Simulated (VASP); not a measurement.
W, 1 atom in the cell. Symmetry: Im-3m, No. 229, cubic system. The conventional cell has a = 3.165 Å, b = 3.165 Å, c = 3.165 Å, α = 90.00°, β = 90.00°, γ = 90.00°. Within 3.6 Å of W (site symmetry m-3m) lie 14 W at 2.74 to 3.16 Å. 

- Program: VASP 6.6.1
- Task: relaxation of cell and atoms
- Functional: PBEsol
- Potentials or basis: VASP PAW PBE potentials, release 64 (W_sv)
- Cutoff: 500 eV
- k mesh: 17 × 17 × 17
- Occupations: fermi-dirac, width 0.05 eV
- Spin: no spin polarisation
- Dipole correction: no
- Further INCAR settings: ALGO = Normal; EDIFF = 1e-07; IBRION = 2; EDIFFG = -0.01; NSW = 80; ISIF = 3

Potentials or basis: VASP PAW PBE potentials, release 64 (W_sv).

Run with:

```sh
$ cat potpaw_PBE.64/W_sv/POTCAR > POTCAR
$ mpirun -np 1 vasp_std > vasp.out
```

Hardware: 1 thread of Intel Xeon 8481C, with other jobs on the host.

Problem. Estimate the wall time of this run.

Solution. Run time: 42 s on 1 thread of Intel Xeon 8481C, with other jobs on the host, peak memory 0.15 GiB. Counts: scf iterations 25, k points 165, ion steps 3.
